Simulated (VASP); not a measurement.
Crystal: HfSi2B2.

```xyz
5
Lattice="-1.8012 1.8012 4.6229 1.8012 -1.8012 4.6229 1.8012 1.8012 -4.6229" Properties=species:S:1:pos:R:3 pbc="T T T"
Hf    0.0000    0.0000    0.0000
Si    0.0000    0.0000    5.8329
Si    0.0000    0.0000    3.4128
B     0.0000    1.8012    2.3114
B     1.8012    0.0000    2.3114
```

The cell was generated, and may not be a known phase.

```yaml
Program: VASP 6.6.1
Task: relaxation of cell and atoms
Functional: PBE
Potentials_or_basis: VASP PAW PBE potentials, release 64 (Hf_pv, Si, B)
Cutoff: 600 eV
k_mesh: 14 × 14 × 14
Occupations: gaussian, width 0.1 eV
Spin: no spin polarisation
```

At the start: pressure 2.7 GPa; volume 12.00 Å³/atom.

**Question.** Where does the relaxation end?

**Answer.** Over 13 steps the energy falls by 194.1 meV/atom and the volume is 12.21 Å³/atom (+1.8 %); space group I4/mmm (No. 139, to 0.1 Å) before and after.

The path:
| step | energy change (eV) | largest force (eV/Å) | pressure (GPa) | volume (Å³) |
| --- | --- | --- | --- | --- |
| 1 | 0.0000 | 0.2414 | 2.71 | 59.99 |
| 2 | -0.2473 | 0.8297 | -2.77 | 61.69 |
| 3 | -0.3009 | 1.7174 | -5.20 | 62.69 |
| 4 | -0.4569 | 1.8677 | -4.35 | 62.18 |
| 5 | -0.7806 | 2.3511 | 2.02 | 60.22 |
| 6 | -0.9412 | 0.3917 | 2.26 | 60.39 |
| 7 | -0.9419 | 0.2587 | 2.36 | 60.41 |
| 8 | -0.9665 | 0.1928 | -0.08 | 61.13 |
| 9 | -0.9680 | 0.1716 | -0.86 | 61.38 |
| 10 | -0.9702 | 0.0557 | -0.17 | 61.12 |
| 11 | -0.9703 | 0.0193 | 0.05 | 61.04 |
| 12 | -0.9703 | 0.0163 | 0.06 | 61.03 |
| 13 | -0.9703 | 0.0086 | 0.03 | 61.05 |

Final structure:
```yaml
crystal:
  lattice:
    - [-1.98718, 1.98718, 3.86502]
    - [1.98718, -1.98718, 3.86502]
    - [1.98718, 1.98718, -3.86502]
  atoms:
    - { symbol: Hf, position: [0.00000, 0.00000, 0.00000] }
    - { symbol: Si, position: [0.65210, 0.65210, 0.00000] }
    - { symbol: Si, position: [0.34790, 0.34790, 0.00000] }
    - { symbol: B, position: [0.75000, 0.25000, 0.50000] }
    - { symbol: B, position: [0.25000, 0.75000, 0.50000] }
```

Cost: the PBE cell relaxation behind this (5 atoms in its input) needed 29 min (wall time) on one MPI rank of Intel Xeon 6975P-C (Granite Rapids). The command was `mpirun -np 1 vasp_std > vasp.out`. The host was shared, so the time is rough.
